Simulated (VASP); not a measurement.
# Si31Sn (P1) in VASP: single point with PBEsol

Aim: the single point of Si31Sn with PBEsol.

All numbers are computed with VASP 6.6.1; they aren't measurements. Logs are shortened: lines on timing, memory, paths and dates and some standing lists are left out, and cuts for length are marked.

## 1. The cell of the first run

The typed cell holds 64 atoms: a = 10.948 Å, b = 10.948 Å, c = 10.948 Å, α = 90.00°, β = 90.00°, γ = 90.00°.

## 2. Single point, PBEsol

Contents of INCAR:

```
SYSTEM = Si31Sn
  PREC = Accurate
  ENCUT = 520
  EDIFF = 1E-6
  ISMEAR = -1
  SIGMA = 0.05
  LREAL = Auto
  LASPH = .True.
  NELM = 100
  ALGO = Normal
  ISIF = 2
  LWAVE = .False.
  LCHARG = .False.
  GGA = PS
  NBANDS = 176
```

Contents of KPOINTS:

```
Automatic mesh
0
Gamma
  1 1 1
  0.5 0.5 0.5
```

Contents of POSCAR:

```
Si31Sn
1.0
   10.9483070591      0.0000000000      0.0000000000
    0.0000000000     10.9483070591      0.0000000000
    0.0000000000      0.0000000000     10.9483070591
Si Sn
62 2
Direct
    0.9996430000      0.0026230000      0.9973450000
    0.0014240000      0.0039630000      0.5024750000
    0.0013140000      0.4973750000      0.9986870000
    0.9997770000      0.4977610000      0.5026750000
    0.4996980000      0.0013470000      0.0013220000
    0.5002780000      0.0003400000      0.5000160000
    0.5002810000      0.5003580000      0.0000270000
    0.4910400000      0.4913670000      0.4912420000
    0.1248380000      0.1252350000      0.1251170000
    0.1250750000      0.1263700000      0.6263370000
    0.1337700000      0.6158540000      0.1161910000
    0.1248290000      0.6253010000      0.6250550000
    0.6236170000      0.1263670000      0.1248860000
    0.6250310000      0.1250930000      0.6249360000
    0.6248960000      0.6252940000      0.1251030000
    0.2500030000      0.2500890000      0.9999000000
    0.2487020000      0.2489440000      0.4999930000
    0.2511250000      0.7498280000      0.9988610000
    0.2524150000      0.7502300000      0.5026110000
    0.7499860000      0.2489620000      0.0013020000
    0.7498010000      0.2498950000      0.5000980000
    0.7473050000      0.7502430000      0.9974930000
    0.7562450000      0.7586530000      0.4937190000
    0.3762620000      0.3739260000      0.1247060000
    0.3723550000      0.3726690000      0.6247050000
    0.3750150000      0.8749270000      0.1253570000
    0.3736340000      0.8778900000      0.6263250000
    0.8749950000      0.3749480000      0.1253460000
    0.8774570000      0.3712730000      0.6264360000
    0.8661890000      0.8839180000      0.1160260000
    0.8776820000      0.8775240000      0.6248360000
    0.2525770000      0.0026180000      0.2503320000
    0.2486460000      0.0013210000      0.7502270000
    0.2512880000      0.4973620000      0.2486130000
    0.2499050000      0.5003640000      0.7496770000
    0.7474870000      0.0039250000      0.2484930000
    0.7499340000      0.0003150000      0.7496830000
    0.7472440000      0.4977500000      0.2501860000
    0.7587720000      0.4913100000      0.7588830000
    0.3762650000      0.1263510000      0.3750000000
    0.3748740000      0.1251550000      0.8750610000
    0.3724750000      0.6250170000      0.3723620000
    0.3737910000      0.6254750000      0.8761460000
    0.8750740000      0.1253660000      0.3748500000
    0.8749220000      0.1263470000      0.8737050000
    0.8686790000      0.6166840000      0.3812580000
    0.8775760000      0.6250140000      0.8774690000
    0.9999140000      0.2501850000      0.2500890000
    0.0013220000      0.2488810000      0.7500940000
    0.0000280000      0.7499530000      0.7498870000
    0.4998510000      0.2489000000      0.2485950000
    0.5000850000      0.2500270000      0.7499070000
    0.5000920000      0.7499460000      0.2499350000
    0.4911440000      0.7594100000      0.7587670000
    0.1246680000      0.3749460000      0.3749870000
    0.1251860000      0.3739440000      0.8736740000
    0.1338590000      0.8839270000      0.3837750000
    0.1246410000      0.8749120000      0.8749500000
    0.6234360000      0.3713190000      0.3725040000
    0.6253030000      0.3726740000      0.8776150000
    0.6251270000      0.8775310000      0.3722910000
    0.6235620000      0.8779030000      0.8763040000
    0.6235190000      0.6249580000      0.6264660000
    0.0014300000      0.7503290000      0.2484960000
```

Potentials or basis: VASP PAW PBE potentials, release 64 (Si, Sn_d).

Run with:

```sh
> cat potpaw_PBE.64/Si/POTCAR potpaw_PBE.64/Sn_d/POTCAR > POTCAR
> mpirun -np 1 vasp_std > vasp.out
```

OUTCAR:

```text
SYSTEM = Si31Sn
   PREC = Accurate
   ENCUT = 520
   EDIFF = 1E-6
   ISMEAR = -1
   LREAL = Auto
   LASPH = .True.
   NELM = 100
   ISIF = 2
   GGA = PS

 ion  position               nearest neighbor table
   1  1.000  0.003  0.997-  30 2.35  45 2.35  58 2.37   9 2.37
   2  0.001  0.004  0.502-  10 2.34  57 2.35  31 2.36  44 2.37
   3  0.001  0.497  0.999-  11 2.33  56 2.35  47 2.36  28 2.37
   4  1.000  0.498  0.503-  46 2.35  29 2.36  12 2.37  55 2.37
   5  0.500  0.001  0.001-  62 2.35  13 2.35  41 2.37  26 2.37
   6  0.500  0.000  0.500-  14 2.37  40 2.37  61 2.37  27 2.37
[... 56 lines left out ...]
  63  0.624  0.625  0.626-  54 2.52  23 2.52   8 2.54  39 2.54
  64  0.001  0.750  0.248-  11 2.52  46 2.52  30 2.54  57 2.54

  LATTYP: Found a simple cubic cell.
 ALAT       =    10.9483070591

  Lattice vectors:

 A1 = (  10.9483070591,   0.0000000000,   0.0000000000)
 A2 = (   0.0000000000,  10.9483070591,   0.0000000000)
 A3 = (   0.0000000000,   0.0000000000,  10.9483070591)

Analysis of symmetry for initial positions (statically):
=====================================================================
 Subroutine PRICEL returns:
 Original cell was already a primitive cell.

 Routine SETGRP: Setting up the symmetry group for a
 simple cubic supercell.

 Subroutine GETGRP returns: Found  1 space group operations
 (whereof  1 operations were pure point group operations)
 out of a pool of 48 trial point group operations.

The static configuration has the point symmetry C_1 .

Analysis of symmetry for dynamics (positions and initial velocities):
=====================================================================
 Subroutine PRICEL returns:
 Original cell was already a primitive cell.

 Routine SETGRP: Setting up the symmetry group for a
 simple cubic supercell.

 Subroutine GETGRP returns: Found  1 space group operations
 (whereof  1 operations were pure point group operations)
 out of a pool of 48 trial point group operations.

The dynamic configuration has the point symmetry C_1 .

 Subroutine INISYM returns: Found  1 space group operations
 (whereof  1 operations are pure point group operations),
 and found     1 'primitive' translations

----------------------------------------------------------------------------------------

                                     Primitive cell

  volume of cell :    1312.3235

  direct lattice vectors                    reciprocal lattice vectors
    10.948307059  0.000000000  0.000000000     0.091338322  0.000000000  0.000000000
     0.000000000 10.948307059  0.000000000     0.000000000  0.091338322  0.000000000
     0.000000000  0.000000000 10.948307059     0.000000000  0.000000000  0.091338322

  length of vectors
    10.948307059 10.948307059 10.948307059     0.091338322  0.091338322  0.091338322

  position of ions in fractional coordinates (direct lattice)
     0.999643000  0.002623000  0.997345000
     0.001424000  0.003963000  0.502475000
     0.001314000  0.497375000  0.998687000
     0.999777000  0.497761000  0.502675000
     0.499698000  0.001347000  0.001322000
     0.500278000  0.000340000  0.500016000
[... 56 lines left out ...]
     0.623519000  0.624958000  0.626466000
     0.001430000  0.750329000  0.248496000

  ion indices of the primitive-cell ions
   primitive index   ion index
                 1           1
                 2           2
                 3           3
                 4           4
                 5           5
                 6           6
[... 56 lines left out ...]
                63          63
                64          64

----------------------------------------------------------------------------------------

 KPOINTS: Automatic mesh

Automatic generation of k-mesh.
 Grid dimensions read from file:
 generate k-points for:    1    1    1

 Generating k-lattice:

  Cartesian coordinates                     Fractional coordinates (reciprocal lattice)
     0.091338322  0.000000000  0.000000000     1.000000000  0.000000000  0.000000000
     0.000000000  0.091338322  0.000000000     0.000000000  1.000000000  0.000000000
     0.000000000  0.000000000  0.091338322     0.000000000  0.000000000  1.000000000

  Length of vectors
     0.091338322  0.091338322  0.091338322

  Shift w.r.t. Gamma in fractional coordinates (k-lattice)
     0.500000000  0.500000000  0.500000000

 Subroutine IBZKPT returns following result:
 ===========================================

 Found      1 irreducible k-points:

 Following reciprocal coordinates:
            Coordinates               Weight
  0.500000  0.500000  0.500000      1.000000
   k-points           NKPTS =      1   k-points in BZ     NKDIM =      1   number of bands    NBANDS=    176
   number of dos      NEDOS =    301   number of ions     NIONS =     64
   total plane-waves  NPLWV = 592704
   dimension x,y,z NGX =    84 NGY =   84 NGZ =   84
   dimension x,y,z NGXF=   168 NGYF=  168 NGZF=  168
   ions per type =              62   2
   NGX,Y,Z   is equivalent  to a cutoff of  12.76, 12.76, 12.76 a.u.
   NGXF,Y,Z  is equivalent  to a cutoff of  25.51, 25.51, 25.51 a.u.
 SYSTEM =  Si31Sn
   PREC   = accura    normal or accurate (medium, high low for compatibility)
   ISTART =      0    job   : 0-new  1-cont  2-samecut
   ICHARG =      2    charge: 1-file 2-atom 10-const
   ISPIN  =      1    spin polarized calculation?
   LNONCOLLINEAR =      F non collinear calculations
   LSORBIT =      F    spin-orbit coupling
   LASPH  =      T    aspherical Exc in radial PAW
   ENCUT  =  520.0 eV  38.22 Ry    6.18 a.u.  20.36 20.36 20.36*2*pi/ulx,y,z
   NELM   =    100;   NELMIN=  2; NELMDL= -5     # of ELM steps
   EDIFF  = 0.1E-05   stopping-criterion for ELM
   LREAL  =      T    real-space projection
   EDIFFG = 0.1E-04   stopping-criterion for IOM
   NSW    =      0    number of steps for IOM
   IBRION =     -1    ionic relax: 0-MD 1-quasi-New 2-CG
   NFREE  =      0    steps in history (QN), initial steepest desc. (CG)
   ISIF   =      2    stress and relaxation
   ISYM   =      2    0-nonsym 1-usesym 2-fastsym
   POTIM  = 0.5000    time-step for ionic-motion
   TEBEG  =    0.0;   TEEND  =   0.0 temperature during run
   PSTRESS=    0.0 pullay stress
   NELECT =     276.0000    total number of electrons
   NUPDOWN=      -1.0000    fix difference up-down
   EMIN   =  10.00;   EMAX   =-10.00  energy-range for DOS
   EFERMI =   0.00;   METHOD = LEGACY
   ISMEAR =    -1;   SIGMA  =   0.05  broadening in eV -4-tet -1-fermi 0-gaus
   EFERMI_NEDOS =   21; number of points for ismear=-14 and -15
   IALGO  =     38    algorithm
   IMIX   =      4    mixing-type and parameters
     AMIX     =   0.40;   BMIX     =  1.00
     AMIX_MAG =   1.60;   BMIX_MAG =  1.00
  volume/ion in A,a.u.               =      20.51       138.37
  Fermi-wavevector in a.u.,A,eV,Ry     =   0.973563  1.839768 12.895950  0.947826
  Thomas-Fermi vector in A             =   2.103953
   LORBIT       =      0    0 simple, 1 ext, 2 COOP (PROOUT), +10 PAW based schemes
   GGA     = PS    functional components
   LHFCALC =     F    Hartree Fock is set to
   AEXX    =    0.0000 exact exchange contribution
   IVDW    =     0    specifies the selected vdW correction
   LEPSILON=     F    determine dielectric tensor
   LRPA    =     F    only Hartree local field effects (RPA)
 non-spin polarized calculation
  energy-cutoff  :      520.00
  volume of cell :     1312.32
 maximum number of plane-waves:     35208
 NGX is ok and might be reduce to    80

 number of electron     275.9999978 magnetization

 Free energy of the ion-electron system (eV)
  ---------------------------------------------------
  ext. energy  EPLUGINS =         0.00000000
  ---------------------------------------------------
  free energy    TOTEN  =      -358.16105416 eV

  energy without entropy =     -358.16105352  energy(sigma->0) =     -358.16105384

 E-fermi :   6.1803     XC(G=0):  -9.5111

 val. band max:        5.3992236925   @ k =   0.5000   0.5000   0.5000
 cond. band min:       7.0423417627   @ k =   0.5000   0.5000   0.5000
 fundamental gap:      1.6431180702
 Fermi energy:         6.1802799161

 k-point     1 :       0.5000    0.5000    0.5000
  band No.  band energies     occupation
      1     -15.0509      2.00000
      2     -15.0505      2.00000
      3     -15.0493      2.00000
      4     -15.0491      2.00000
      5     -15.0458      2.00000
      6     -15.0457      2.00000
[... 142 lines left out ...]
    149       7.1240      0.00000
    150       7.1372      0.00000
 [bands above 150 left out]

------------------------ aborting loop because EDIFF is reached ----------------------------------------

  FORCE on cell =-STRESS in cart. coord.  units (eV):
  Direction    XX          YY          ZZ          XY          YZ          ZX
  --------------------------------------------------------------------------------------
  -------------------------------------------------------------------------------------
  Total        0.7719995      0.7814641      0.7700262      0.0195081     -0.0178375      0.0305493
  in kB        0.9425116      0.9540667      0.9401024      0.0238169     -0.0217773      0.0372967
  external PRESSURE =       0.9455602 kB  Pullay stress =       0.0000000 kB

 VOLUME and BASIS-vectors are now :
 -----------------------------------------------------------------------------
  energy-cutoff  :      520.00
  volume of cell :     1312.32
      direct lattice vectors                 reciprocal lattice vectors
    10.948307059  0.000000000  0.000000000     0.091338322  0.000000000  0.000000000
     0.000000000 10.948307059  0.000000000     0.000000000  0.091338322  0.000000000
     0.000000000  0.000000000 10.948307059     0.000000000  0.000000000  0.091338322

 POSITION                                       TOTAL-FORCE (eV/Angst)
 -----------------------------------------------------------------------------------
     10.94440      0.02872     10.91924         0.001288      0.001097     -0.000137
      0.01559      0.04339      5.50125         0.000917      0.001314      0.000360
      0.01439      5.44541     10.93393        -0.003119     -0.000482     -0.000462
     10.94587      5.44964      5.50344         0.001247     -0.003139      0.000334
      5.47085      0.01475      0.01447        -0.000004      0.000512      0.001076
      5.47720      0.00372      5.47433        -0.001428     -0.001845     -0.000406
[... 56 lines left out ...]
      6.82648      6.84223      6.85874         0.011370      0.009293     -0.009945
      0.01566      8.21483      2.72061         0.012655     -0.002910     -0.014662
 -----------------------------------------------------------------------------------
    total drift:                               -0.000773      0.032628     -0.004920

  FREE ENERGIE OF THE ION-ELECTRON SYSTEM (eV)
  ---------------------------------------------------
  free  energy   TOTEN  =      -358.1610541551 eV

  energy  without entropy=     -358.1610535176  energy(sigma->0) =     -358.16105384
```

It took 9.8 min on 1 thread of Intel Xeon Platinum 8375C at 2.90GHz (Ice Lake), shared host; peak memory 1 GiB.

What came out:

| Property | Result |
| --- | --- |
| Free energy | -358.1611 eV |
| Pressure | 0.1 GPa |
| Largest force | 0.020 eV/Å |
| Band gap on the k mesh | 1.64 eV |

Forces in eV/Å, atoms in the order of the input:
```
Si   0.001  0.001  0.000
Si   0.001  0.001  0.000
Si  -0.003  0.000  0.000
Si   0.001 -0.003  0.000
Si   0.000  0.001  0.001
Si  -0.001 -0.002  0.000
Si  -0.002 -0.001 -0.002
Si   0.009  0.008  0.009
Si  -0.003  0.003  0.002
Si   0.001  0.000  0.003
Si  -0.008  0.007  0.008
Si  -0.004  0.005  0.003
Si  -0.002  0.001 -0.001
Si   0.001 -0.001 -0.002
Si  -0.003  0.006  0.004
Si   0.001  0.000  0.001
Si  -0.002 -0.002 -0.002
Si   0.000  0.001  0.000
Si   0.002 -0.003  0.002
Si   0.002 -0.003  0.002
Si   0.002  0.001  0.000
Si  -0.002 -0.004 -0.002
Si  -0.010 -0.010  0.010
Si   0.002 -0.003  0.001
Si   0.000  0.000  0.002
Si  -0.001 -0.002  0.004
Si  -0.001  0.000 -0.003
Si   0.000 -0.001  0.006
Si  -0.003  0.002 -0.003
Si   0.006 -0.006  0.006
Si  -0.003 -0.001  0.001
Si   0.001  0.001 -0.001
Si  -0.001  0.001  0.000
Si   0.001 -0.001  0.004
Si   0.001 -0.002  0.001
Si   0.000  0.002  0.000
Si   0.000 -0.001  0.001
Si   0.001 -0.002 -0.001
Si  -0.012  0.011 -0.008
Si   0.000  0.002  0.003
Si  -0.004  0.004  0.004
Si   0.002  0.003  0.000
Si   0.001 -0.003  0.000
Si   0.002  0.004 -0.003
Si  -0.001  0.002 -0.001
Si   0.010  0.007 -0.010
Si   0.000  0.002 -0.001
Si  -0.001 -0.002 -0.001
Si   0.002 -0.002  0.002
Si   0.000  0.000  0.000
Si  -0.003 -0.001  0.000
Si  -0.001  0.001  0.001
Si  -0.001  0.001  0.001
Si   0.011 -0.012 -0.009
Si  -0.006 -0.001 -0.001
Si   0.000 -0.003 -0.002
Si  -0.006 -0.008 -0.008
Si  -0.005 -0.001  0.000
Si   0.004  0.001  0.004
Si  -0.002 -0.001  0.000
Si  -0.001 -0.002  0.002
Si   0.003 -0.001  0.001
Sn   0.011  0.009 -0.010
Sn   0.013 -0.003 -0.015
```

Levels at points of the mesh, in eV from the valence-band top:
```tsv
k point	band 135	band 136	band 137	band 138	band 139	band 140	band 141	band 142
(0.50, 0.50, 0.50)	-0.21	-0.19	-0.17	0.00	1.64	1.66	1.66	1.67
```

Caveat: the k points lie up to 0.57 Å⁻¹ apart; the PAW data sets were made with another functional, which shifts forces and pressure a little; spin-orbit coupling is left out, which moves the levels of the heavy elements; a shifted mesh leaves out Γ, where band edges can lie. A k mesh can miss the band edges.
